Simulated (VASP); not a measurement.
# Mg9O8 (a cell with a defect) in VASP: single point with PBE+D3(BJ)

Aim: the single point of Mg9O8 (a cell with a defect) with PBE+D3(BJ).

All numbers are computed with VASP 6.6.1; they aren't measurements. Logs are shortened: lines on timing, memory, paths and dates and some standing lists are left out, and cuts for length are marked.

## Step 1: The cell of the first run

The cell holds a defect, 17 atoms: a = 5.975 Å, b = 5.975 Å, c = 5.975 Å, α = 60.00°, β = 60.00°, γ = 60.00°.

## Step 2: Single point, PBE+D3(BJ)

File INCAR:

```
PREC = Accurate ; ENCUT = 520
EDIFF = 1E-6 ; ISMEAR = 0
SIGMA = 0.02 ; LREAL = False
LASPH = True ; NELM = 120
ALGO = Normal ; ISIF = 2
LWAVE = False ; LCHARG = False
GGA = PE ; IVDW = 12
NBANDS = 47 ; GGA_COMPAT = False
```

File KPOINTS:

```
Automatic mesh
0
Gamma
  2 2 2
```

File POSCAR:

```
Mg9O8
1.0
    0.0000000000      4.2250000000      4.2250000000
    4.2250000000      0.0000000000      4.2250000000
    4.2250000000      4.2250000000      0.0000000000
Mg O
9 8
Direct
   -0.0140777515      0.0050356213      0.0036673373
   -0.0206744379     -0.0557837870      0.5256460355
   -0.0206353846      0.5266768047     -0.0569269822
    0.1146558580      0.4901711243      0.4891261538
    0.4789398817      0.0142942012      0.0131119527
    0.4988618935     -0.0087307692      0.5126488757
    0.4990079290      0.5137570414     -0.0099705325
    0.4432959763      0.5399927811      0.5389873373
    0.8854720710      0.3959118343      0.3949018935
    0.2698538462      0.2534171598      0.2522372781
    0.2594784615      0.2296803550      0.7713222485
    0.2595339645      0.7725547929      0.2284901775
    0.2250467456      0.7678022485      0.7666453254
    0.7538605917      0.2607905325      0.2596781065
    0.7147655621      0.2462694675      0.7715011834
    0.7146676923      0.7727443787      0.2450887574
    0.6925655621      0.7820443787      0.7809468639
```

Potentials or basis: VASP PAW PBE potentials, release 64 (Mg, O).

Launch:

```
> cat potpaw_PBE.64/Mg/POTCAR potpaw_PBE.64/O/POTCAR > POTCAR
> mpirun -np 1 vasp_std > vasp.out
```

OUTCAR:

```text
PREC = Accurate
   ENCUT = 520
   EDIFF = 1E-6
   ISMEAR = 0
   LREAL = False
   LASPH = True
   NELM = 120
   ISIF = 2
   GGA = PE
   IVDW = 12
 IVDW          = 12

 ion  position               nearest neighbor table
   1  0.986  0.005  0.004-  13 2.00  11 2.11  12 2.11  15 2.13  16 2.13  14 2.17   3 2.93   2 2.94
                             5 2.97   7 2.98   6 2.98   6 3.00   7 3.00   5 3.00   4 3.07   4 3.07
   2  0.979  0.944  0.526-  17 1.94  12 2.03  13 2.09  14 2.12   9 2.24  15 2.32   3 2.49   4 2.51
                            10 2.54   8 2.62   6 2.78   1 2.94   5 2.98   5 3.05   1 3.08   6 3.21
   3  0.979  0.527  0.943-  17 1.94  11 2.03  13 2.10  14 2.12   9 2.24  16 2.32   2 2.49   4 2.51
                            10 2.54   8 2.62   7 2.78   1 2.93   5 2.98   5 3.05   1 3.08   7 3.21
   4  0.115  0.490  0.489-  11 1.87  12 1.87  10 2.06   9 2.09   8 2.30   3 2.51   2 2.51  17 2.59
                             6 2.69   7 2.69  15 2.77  16 2.77   1 3.07   1 3.07   7 3.38   6 3.38
   5  0.479  0.014  0.013-  12 1.95  11 1.95  17 1.97  16 1.98  15 1.98  10 2.03   1 2.97   2 2.98
                             3 2.98   7 2.98   6 2.98   8 3.00   8 3.00   6 3.00   7 3.00   1 3.00
   6  0.499  0.991  0.513-  17 1.97  16 2.07  10 2.07  11 2.10  13 2.11  14 2.22   4 2.69   2 2.78
                             8 2.80   7 2.85   1 2.98   5 2.98   1 3.00   5 3.00   7 3.12   8 3.20
   7  0.499  0.514  0.990-  17 1.97  15 2.07  10 2.07  12 2.10  13 2.11  14 2.22   4 2.69   3 2.78
                             8 2.80   6 2.85   1 2.98   5 2.98   1 3.00   5 3.00   6 3.12   8 3.20
   8  0.443  0.540  0.539-  13 1.93  11 2.12  12 2.12  15 2.15  16 2.15   9 2.16   4 2.30  14 2.37
                             3 2.62   2 2.62   7 2.80   6 2.80   5 3.00   5 3.00   6 3.20   7 3.20
   9  0.885  0.396  0.395-  15 1.87  16 1.87  10 1.88  14 1.96   4 2.09   8 2.16   2 2.24   3 2.24
                             7 3.34   6 3.34   1 3.37   1 3.37   6 3.43   7 3.43   5 3.46   5 3.59
  10  0.270  0.253  0.252-   9 1.88   5 2.03   4 2.06   6 2.07   7 2.07   3 2.54   2 2.54
  11  0.259  0.230  0.771-   4 1.87   5 1.95   3 2.03   6 2.10   1 2.11   8 2.12
  12  0.260  0.773  0.228-   4 1.87   5 1.95   2 2.03   7 2.10   1 2.11   8 2.12
  13  0.225  0.768  0.767-   8 1.93   1 2.00   2 2.09   3 2.10   6 2.11   7 2.11
  14  0.754  0.261  0.260-   9 1.96   3 2.12   2 2.12   1 2.17   7 2.22   6 2.22   8 2.37
  15  0.715  0.246  0.772-   9 1.87   5 1.98   7 2.07   1 2.13   8 2.15   2 2.32   4 2.77
  16  0.715  0.773  0.245-   9 1.87   5 1.98   6 2.07   1 2.13   8 2.15   3 2.32   4 2.77
  17  0.693  0.782  0.781-   2 1.94   3 1.94   5 1.97   7 1.97   6 1.97   4 2.59

  LATTYP: Found a face centered cubic cell.
 ALAT       =     8.4500000000

  Lattice vectors:

 A1 = (   0.0000000000,   4.2250000000,   4.2250000000)
 A2 = (   4.2250000000,   0.0000000000,   4.2250000000)
 A3 = (   4.2250000000,   4.2250000000,   0.0000000000)

Analysis of symmetry for initial positions (statically):
=====================================================================
 Subroutine PRICEL returns:
 Original cell was already a primitive cell.

 Routine SETGRP: Setting up the symmetry group for a
 face centered cubic supercell.

[... 150 lines left out ...]
     AMIX     =   0.40;   BMIX     =  1.00
     AMIX_MAG =   1.60;   BMIX_MAG =  1.00
  volume/ion in A,a.u.               =       8.87        59.88
  Fermi-wavevector in a.u.,A,eV,Ry     =   1.242852  2.348650 21.016664  1.544681
  Thomas-Fermi vector in A             =   2.377188
   LORBIT       =      0    0 simple, 1 ext, 2 COOP (PROOUT), +10 PAW based schemes
   GGA     = PE    functional components
   LHFCALC =     F    Hartree Fock is set to
   AEXX    =    0.0000 exact exchange contribution
   IVDW    =    12    specifies the selected vdW correction
   LEPSILON=     F    determine dielectric tensor
   LRPA    =     F    only Hartree local field effects (RPA)
 non-spin polarized calculation
 Gauss-broadening in eV      SIGMA  =   0.02
  energy-cutoff  :      520.00
  volume of cell :      150.84
 maximum number of plane-waves:      4092
 NGX is ok and might be reduce to    48

 number of electron      66.0000006 magnetization

 Free energy of the ion-electron system (eV)
  ---------------------------------------------------
  ext. energy  EPLUGINS =         0.00000000
  ---------------------------------------------------
  free energy    TOTEN  =       -81.99385820 eV

  energy without entropy =      -81.99383238  energy(sigma->0) =      -81.99384529

 E-fermi :   9.8303     XC(G=0): -11.3776

 val. band max:        9.7852538255   @ k =   0.5000   0.5000   0.5000
 cond. band min:       9.8738234223   @ k =   0.0000   0.5000   0.5000
 fundamental gap:      0.0885695968
 Fermi energy:         9.8303400570

 k-point     1 :       0.0000    0.0000    0.0000
  band No.  band energies     occupation
      1     -13.7973      2.00000
      2     -12.7442      2.00000
      3     -12.5454      2.00000
      4     -12.3915      2.00000
      5     -12.3897      2.00000
      6     -12.3069      2.00000
[... 373 lines left out ...]
     44      14.5997      0.00000
     45      14.9739      0.00000
 [bands above 45 left out]

------------------------ aborting loop because EDIFF is reached ----------------------------------------

 Edisp (eV)   -5.61069

 E8    (eV) :    -2.2276

  FORCE on cell =-STRESS in cart. coord.  units (eV):
  Direction    XX          YY          ZZ          XY          YZ          ZX
  --------------------------------------------------------------------------------------
  -------------------------------------------------------------------------------------
  Total      31.39812    35.50280    35.50789    -1.33520     3.35510    -1.33715
  in kB     333.50637   377.10566   377.15971   -14.18227    35.63737   -14.20302
  external pressure =      362.59 kB  Pullay stress =        0.00 kB

 VOLUME and BASIS-vectors are now :
 -----------------------------------------------------------------------------
  energy-cutoff  :      520.00
  volume of cell :      150.84
      direct lattice vectors                 reciprocal lattice vectors
     0.000000000  4.225000000  4.225000000    -0.118343195  0.118343195  0.118343195
     4.225000000  0.000000000  4.225000000     0.118343195 -0.118343195  0.118343195
     4.225000000  4.225000000  0.000000000     0.118343195  0.118343195 -0.118343195

 POSITION                                       TOTAL-FORCE (eV/Angst)
 -----------------------------------------------------------------------------------
      0.03677      4.18102      4.18680        -0.034522      0.010283     -0.004076
      6.21017      6.35850      8.12696         0.004290      0.025054     -0.009397
      6.20969      8.12230      6.36302         0.019144     -0.005452      0.025036
      4.13753      2.55098      2.55539        -0.007996     -0.040915     -0.016650
      0.11579      2.07892      2.08391        -0.007443      0.005420      0.002477
      6.35405      4.27363      6.29580         0.001451      0.017305     -0.020948
[... 9 lines left out ...]
      4.30035      4.05497      6.28432         0.008563     -0.020951      0.006706
      6.60364      6.22559      6.23023        -0.030455      0.005688      0.012306
 -----------------------------------------------------------------------------------
    total drift:                               -0.000526      0.000254     -0.000263

  FREE ENERGIE OF THE ION-ELECTRON SYSTEM (eV)
  ---------------------------------------------------
  free  energy   TOTEN  =       -87.6045446963 eV

  energy  without entropy=      -87.6045188843  energy(sigma->0) =      -87.60453179
```

stdout:

```text
POSCAR found type information on POSCAR MgO
 POSCAR found :  2 types and      17 ions
 scaLAPACK will be used
 -----------------------------------------------------------------------------
|                                                                             |
|                                                                             |
|     You have a (more or less) 'large supercell' and for larger cells it     |
|     might be more efficient to use real-space projection operators.         |
|     Therefore, try LREAL= Auto in the INCAR file.                           |
|     Mind: For very accurate calculation, you might also keep the            |
|     reciprocal projection scheme (i.e. LREAL=.FALSE.).                      |
|                                                                             |
 -----------------------------------------------------------------------------

 LDA part: xc-table for (Slater+PW92), standard interpolation
 POSCAR, INCAR and KPOINTS ok, starting setup
 FFT: planning ... GRIDC
 FFT: planning ... GRID_SOFT
 FFT: planning ... GRID
 WAVECAR not read
 entering main loop
```

Wall time 2.3 min (1 thread of Intel Xeon (Emerald Rapids), shared host); peak memory 0.33 GiB.

Results:

```yaml
Free_energy: -87.6045 eV
Pressure: 36.3 GPa
Largest_force: 0.058 eV/Å
Band_gap_on_the_k_mesh: zero (bands 33 and 34 overlap by 0.09 eV)
Dispersion_energy_per_atom: -0.330 eV
```

Forces in eV/Å, atoms in the order of the input:
```
Mg  -0.035  0.010 -0.004
Mg   0.004  0.025 -0.009
Mg   0.019 -0.005  0.025
Mg  -0.008 -0.041 -0.017
Mg  -0.007  0.005  0.002
Mg   0.001  0.017 -0.021
Mg   0.014 -0.023  0.011
Mg   0.002  0.008  0.018
Mg   0.038  0.015  0.040
O   -0.043 -0.006 -0.003
O    0.012  0.026 -0.002
O    0.013 -0.002  0.005
O    0.004 -0.011 -0.012
O   -0.010 -0.013 -0.013
O    0.015  0.009 -0.040
O    0.009 -0.021  0.007
O   -0.030  0.006  0.012
```

Levels at points of the mesh, in eV from the Fermi level:
```tsv
k point	band 29	band 30	band 31	band 32	band 33	band 34	band 35	band 36	band 37	band 38
(0.00, 0.00, 0.00)	-6.62	-6.35	-6.25	-6.09	-2.26	0.13	0.58	1.01	1.12	1.66
(0.50, 0.00, 0.00)	-6.80	-6.73	-6.49	-6.26	-0.34	0.27	1.39	1.67	2.26	2.72
(0.00, 0.50, 0.00)	-6.80	-6.63	-6.37	-6.29	-0.47	0.13	1.19	1.63	2.42	2.93
(0.00, 0.00, 0.50)	-6.80	-6.63	-6.37	-6.29	-0.47	0.13	1.19	1.63	2.43	2.93
(0.50, 0.50, 0.50)	-6.75	-6.71	-6.60	-6.28	-0.47	-0.05	1.51	1.81	1.87	2.73
(0.50, 0.50, 0.00)	-6.96	-6.87	-6.67	-6.35	-0.05	0.77	1.62	1.86	2.37	3.27
(0.00, 0.50, 0.50)	-6.95	-6.78	-6.63	-6.59	0.04	0.73	1.49	2.13	2.35	3.02
(0.50, 0.00, 0.50)	-6.96	-6.87	-6.67	-6.35	-0.05	0.77	1.62	1.86	2.37	3.27
```

Caveat: the k points lie up to 0.64 Å⁻¹ apart.

The gap in the log of VASP goes by the Fermi energy; the results here count the filled bands.